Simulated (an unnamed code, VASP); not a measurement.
## YAlC4N4: VASP beside the unnamed code

```xyz
10
Lattice="3.3812 -3.7158 0.0000 3.3812 3.7158 0.0000 0.0000 0.0000 7.4317" Properties=species:S:1:pos:R:3 pbc="T T T"
Y     3.3812    0.0000    3.7158
Al    0.0000    0.0000    0.0000
C     3.3812    2.3900    6.1059
C     3.3812   -2.3900    1.3258
C     3.3812    2.3900    1.3258
C     3.3812   -2.3900    6.1059
N     3.3812    1.5627    5.2786
N     3.3812   -1.5627    2.1531
N     3.3812    1.5627    2.1531
N     3.3812   -1.5627    5.2786
```

Alike in both runs: task single point; functional PBE; k mesh 4 × 4 × 4; occupations gaussian, width 0.1 eV; no spin polarisation.

|  | VASP | unnamed code |
| --- | --- | --- |
| version | VASP 6.6.1 | unnamed code |
| potentials or method | VASP PAW PBE potentials, release 64 (Y_sv, Al, C, N) | scalar-relativistic, plane waves, PAW |
| plane-wave cutoff (eV) | 520 | 420 |
| valence electrons in the cell | 50 | 50 |

```csv
,VASP,unnamed code,unnamed code less VASP
gap on the k mesh at the Fermi level (eV),none,none,-
pressure (GPa),9.6,9.3,-0.36
"traceless stress, the component that is largest in VASP (GPa)",-8.42,-7.99,+0.428
rms of the force components (eV/Å),0.421,0.272,-0.1493
```

Atom by atom the forces differ by 0.205 eV/Å (rms over components). A gap of «none» marks a metal or a gap that the smearing closes. The functional is the same, so the differences come from potentials, cutoffs and numerics.

Noted on VASP's run: the standard files for N, O and F lose accuracy on very short bonds.

How long it took:

|  | VASP | unnamed code |
| --- | --- | --- |
| wall time | not given | 4.3 s |
| run on | 1 core | 1 thread |
| processor | virtual AMD Turin | Intel Xeon 6975P-C (Granite Rapids) |
| launch command | `mpirun -np 1 vasp_std > vasp.out` | `dft run input.yaml --threads 1 --pin off --max-ram 2560MiB --backend cpu --events-out ev --progress --plain --runs-dir out` |

Each time is that of a single run on a host shared with other jobs, which can slow it. A run may also have computed things that aren't shown. The unnamed code was a development build.
